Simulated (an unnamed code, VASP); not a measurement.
## One calculation of Bi, two programs

Contents of INCAR:

```
SYSTEM = Bi
  PREC = Accurate
  ENCUT = 600
  EDIFF = 1E-6
  ISMEAR = 0
  SIGMA = 0.1
  LREAL = .FALSE.
  LASPH = .TRUE.
  NELM = 80
  ALGO = Fast
  ISIF = 3
  LWAVE = .FALSE.
  LCHARG = .FALSE.
  GGA = PS
  IBRION = 2
  NSW = 90
  EDIFFG = -0.04
```

File KPOINTS:

```
Automatic mesh
0
G
  6 6 4
  0 0 0
```

File POSCAR:

```
Bi
1.0
    3.7629691289      0.0000000000      0.0000000000
   -1.8814845645      3.2588268592      0.0000000000
    0.0000000000      0.0000000000      6.1074981812
Bi
2
Direct
    0.3333333333      0.6666666667      0.2500000000
    0.6666666667      0.3333333333      0.7500000000
```

Input for the unnamed code:

```yaml
crystal:
  lattice:
    - [3.7629691289, 0.0, 0.0]
    - [-1.8814845645, 3.2588268592, 0.0]
    - [0.0, 0.0, 6.1074981812]
  atoms:
    - { symbol: Bi, position: [0.3333333333, 0.6666666667, 0.25] }
    - { symbol: Bi, position: [0.6666666667, 0.3333333333, 0.75] }
basis:
  ecutwfc: 420
kpoints:
  mp_grid: { grid: [6, 6, 4] }
hamiltonian:
  xc: pbesol
scf:
  occupations: { method: gaussian, width: 0.1 }
  lower_state_search: "off"
output:
  forces: true
  stress: true
  eigenvalues: true
relax:
  adjacent_minimum: "off"
  f_tol: 0.04
  max_steps: 70
  cell: { stress_tol: 0.4 }
```

Alike in both runs: task relaxation of cell and atoms; functional PBEsol; k mesh 6 × 6 × 4; occupations gaussian, width 0.1 eV; no spin polarisation.

|  | VASP | unnamed code |
| --- | --- | --- |
| version | VASP 6.6.1 | unnamed code |
| potentials or method | VASP PAW PBE potentials, release 64 (Bi_d), cutoff 600 eV | scalar-relativistic, plane waves, PAW |
| valence electrons in the cell | 30 | 30 |

|  | VASP | unnamed code | unnamed code less VASP |
| --- | --- | --- | --- |
| gap on the k mesh at the Fermi level, each at its own relaxed structure (eV) | none | none | - |
| relaxed volume (Å³/atom) | 29.89 | 29.81 | -0.085 |
| relaxed cell length with the largest relative difference (Å) | 3.451 | 3.447 | -0.0042 |

VASP's potentials were made for PBE, not for PBEsol. A gap of «none» marks a metal or a gap that the smearing closes.

Neither program's run includes spin-orbit coupling. Noted on VASP's run: the volume moved by over 15 %.
